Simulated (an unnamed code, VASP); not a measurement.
## Two plane-wave programs on Hg

```
CELL_PARAMETERS angstrom
1.77243 1.02331 2.19548
-1.77243 1.02331 2.19548
0.00000 -2.04663 2.19548
ATOMIC_POSITIONS crystal
Hg 0.00000 0.00000 0.00000
```

Alike in both runs: functional PBEsol; k mesh 11 × 11 × 11; occupations fermi-dirac, width 0.1 eV; no spin polarisation.

The unnamed code relaxed the structure, and its values are those at the end. VASP's run is a single point on that final structure, the one shown.

|  | VASP | unnamed code |
| --- | --- | --- |
| version | VASP 6.6.1 | unnamed code |
| potentials or method | VASP PAW PBE potentials, release 64 (Hg) | plane waves (420 eV) with PAW, scalar-relativistic |
| plane-wave cutoff (eV) | 520 | 420 |
| valence electrons in the cell | 12 | 20 |

|  | VASP | unnamed code | unnamed code less VASP |
| --- | --- | --- | --- |
| pressure (GPa) | 0.4 | 0.0 | -0.42 |

VASP's potentials were made for PBE, not for PBEsol, and the unnamed code warns of the same on its side. With one functional, cell and mesh, what is left measures potentials, basis and numerics. VASP's potentials hold 12 valence electrons a cell and the unnamed code's 20, so a difference there can come from the potentials and not from the codes.

Neither program's run includes spin-orbit coupling.
